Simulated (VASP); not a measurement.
A run of VASP 6.6.1 is set up as follows.

The input INCAR:

```
ALGO = Normal
EDIFF = 1E-6
ENCUT = 500
GGA = PE
GGA_COMPAT = False
ISIF = 2
ISMEAR = 0
LASPH = True
LCHARG = False
LREAL = False
LWAVE = False
NBANDS = 29
NELM = 120
PREC = Accurate
SIGMA = 0.05
```

KPOINTS

```
k-points
0
Gamma
  4 4 4
```

POSCAR

```
YGaS3
1.0
    4.9200000000      0.0000000000      0.0000000000
    0.0000000000      4.9200000000      0.0000000000
    0.0000000000      0.0000000000      4.9200000000
Y Ga S
1 1 3
Direct
    0.0000000000      0.0000000000      0.0000000000
    0.5000000000      0.5000000000      0.5000000000
    0.5000000000      0.5000000000      0.0000000000
    0.5000000000      0.0000000000      0.5000000000
    0.0000000000      0.5000000000      0.5000000000
```

Potentials or basis: VASP PAW PBE potentials, release 64 (Y_sv, Ga_d, S).

Command:

```console
$ cat potpaw_PBE.64/Y_sv/POTCAR potpaw_PBE.64/Ga_d/POTCAR potpaw_PBE.64/S/POTCAR > POTCAR
$ mpirun -np 1 vasp_std > vasp.out
```

Task: What does it give for the pressure?

Result: -8.3 GPa.

Task: Estimate the band gap on the k mesh.

Result: Zero (bands 21 and 22 overlap by 0.85 eV).

Caveat: the cell stands under tension.

The PBE single point behind this (5 atoms in its input) took 72 s of wall time on one MPI rank of Intel Xeon 8259CL. The host was shared with other jobs.
